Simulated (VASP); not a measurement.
Runs of VASP 6.6.1 on TlBr. The structure is that of space group Pm-3m (No. 221), or close to it. The cells are those of the table. 

```csv
level,cell,gap on the mesh (eV),pressure (GPa)
PBE,"a = 4.006 Å, 2 atoms",2.33,0.7
PBEsol,"a = 3.980 Å, 2 atoms",2.19,-1.2
PBEsol,"a = 3.926 Å, 2 atoms",(b),-0.3
PBE,"a = 3.980 Å, 2 atoms",2.30,1.2
PBEsol,"a = 4.032 Å, 2 atoms",2.25,-1.9
PBE,"a = 4.032 Å, 2 atoms",2.35,0.3
PBEsol,"a = 3.953 Å, 2 atoms",2.16,-0.8
PBEsol,"a = 3.899 Å, 2 atoms",(a),0.3
```

Alike in all rows: task single point; potentials or basis VASP PAW PBE potentials, release 64 (Tl_d, Br); no spin polarisation; k mesh 7 × 7 × 7; cutoff (eV) 500; smearing fermi-dirac 0.05 eV.

Question: Estimate the missing entries.

Answer: (a) 2.11; (b) 2.13.

Caveats: spin-orbit coupling is left out, which moves the levels of the heavy elements; the PAW data sets were made with another functional, which shifts forces and pressure a little (some runs).

A k mesh can miss the band edges, and the runs leave out spin-orbit coupling on Br, Tl.

Wall time of the runs with 2 atoms in the input: PBEsol single point (5 runs), 12 to 21 s each; PBE single point (3 runs), 70 to 78 s each. They ran on one MPI rank of various AMD EPYC and Intel Xeon processors. The times give a sense of scale, and aren't a controlled comparison. The hosts were shared with other jobs, which can slow a run.
